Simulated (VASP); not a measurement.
Input of a VASP 6.6.1 run:

INCAR

```
SYSTEM = Zr2N
PREC     = Accurate       ! precision mode
ENCUT    = 600            ! plane-wave cutoff, eV
EDIFF    = 1E-6           ! SCF threshold, eV
ISMEAR   = 0              ! smearing method
SIGMA    = 0.1            ! smearing width, eV
LREAL    = .FALSE.        ! projectors in reciprocal space
LASPH    = .TRUE.         ! aspherical terms in the spheres
NELM     = 80             ! most SCF steps
ALGO     = Normal         ! electronic algorithm
ISIF     = 4              ! what is computed and relaxed
LWAVE    = .FALSE.        ! write WAVECAR
LCHARG   = .FALSE.        ! write CHGCAR
GGA      = PS             ! functional
IBRION   = 2              ! ionic algorithm
NSW      = 50             ! ionic steps
EDIFFG   = -0.01          ! ionic threshold
```

File KPOINTS:

```
Automatic mesh
0
G
  8 8 10
  0 0 0
```

File POSCAR:

```
Zr2N
1.0
    5.5515834337      0.0000000000      0.0000000000
    0.0000000000      5.5515834337      0.0000000000
    0.0000000000      0.0000000000      3.3683048486
Zr N
4 2
Direct
    0.2978651586      0.2978651586      0.0000000000
    0.7021348414      0.7021348414      0.0000000000
    0.7978651586      0.2021348414      0.5000000000
    0.2021348414      0.7978651586      0.5000000000
    0.0000000000      0.0000000000      0.0000000000
    0.5000000000      0.5000000000      0.5000000000
```

Potentials or basis: VASP PAW PBE potentials, release 64 (Zr_sv, N).

The run is started by

```console
$ cat potpaw_PBE.64/Zr_sv/POTCAR potpaw_PBE.64/N/POTCAR > POTCAR
$ mpirun -np 1 vasp_std > vasp.out
```

Q: Estimate the band gap on the k mesh.

A: Zero (bands 29 and 30 overlap by 2.34 eV).

Forces on the atoms (eV/Å):
```
Zr  -0.005 -0.005  0.000
Zr   0.005  0.005  0.000
Zr  -0.005  0.005  0.000
Zr   0.005 -0.005  0.000
N    0.000  0.000  0.000
N    0.000  0.000  0.000
```

Caveat: the PAW data sets were made with another functional, which shifts forces and pressure a little.

Timing: the PBEsol cell relaxation behind this (6 atoms in its input) needed 13 min on one MPI rank of Intel Xeon Platinum 8488C (Sapphire Rapids). The host was shared with other jobs, which can slow a run.
